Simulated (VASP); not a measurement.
Wanted: the native input for a VASP 6.6.1 run.

* Task: single point
* Functional: PBE
* Potentials or basis: VASP PAW PBE potentials, release 64 (Mg, Si, N)
* Cutoff: 600 eV
* k mesh: 4 × 4 × 4
* Occupations: gaussian, width 0.2 eV
* Spin: no spin polarisation
* Dipole correction: no
* Further INCAR settings: ALGO = Normal; EDIFF = 1e-06; NBANDS = 23

The structure of MgSi4N2 lies in POSCAR:

```
MgSi4N2
1.0
    2.4841327638      1.4342147199      5.4293547480
   -2.4841327638      1.4342147199      5.4293547480
    0.0000000000     -2.8684294397      5.4293547480
Mg Si N
1 4 2
Direct
    0.3408074819      0.3408074819      0.3408074819
    0.6567231008      0.1883639427      0.6561070894
    0.6561070894      0.6567231008      0.1883639427
    0.1883639427      0.6561070894      0.6567231008
    0.7184571012      0.7184571012      0.7184571012
   -0.0089646582     -0.0089646582     -0.0089646582
    0.9130445521      0.9130445521      0.9130445521
```

The cell was generated, and may not be a known phase.

The input as run:

INCAR

```
SYSTEM = MgSi4N2
ALGO     = Normal         ! electronic algorithm
EDIFF    = 1E-6           ! SCF threshold, eV
ENCUT    = 600            ! plane-wave cutoff, eV
GGA      = PE             ! functional
GGA_COMPAT= .False.      
ISIF     = 2              ! what is computed and relaxed
ISMEAR   = 0              ! smearing method
LASPH    = .True.         ! aspherical terms in the spheres
LCHARG   = .True.         ! write CHGCAR
LELF     = .True.         ! ELF
LREAL    = .False.        ! projectors in reciprocal space
LVHAR    = .True.       
LWAVE    = .False.        ! write WAVECAR
NBANDS   = 23             ! bands
NELM     = 120            ! most SCF steps
PREC     = Accurate       ! precision mode
SIGMA    = 0.2            ! smearing width, eV
```

KPOINTS

```
k-points
0
Gamma
  4 4 4
  0 0 0
```

Potentials or basis: VASP PAW PBE potentials, release 64 (Mg, Si, N).

The run is started by

```bash
$ cat potpaw_PBE.64/Mg/POTCAR potpaw_PBE.64/Si/POTCAR potpaw_PBE.64/N/POTCAR > POTCAR
$ mpirun -np 1 vasp_std > vasp.out
```

Results of the run:

* Pressure: -0.2 GPa
* Largest force: 0.158 eV/Å
* Band gap on the k mesh: zero (bands 14 and 15 overlap by 1.04 eV)

Caveat: the k points lie up to 0.38 Å⁻¹ apart, too coarse for converged energies and pressures of a metal.

Wall time 100 s on 1 thread of Intel Xeon 8481C (shared host), peak memory 0.36 GiB.
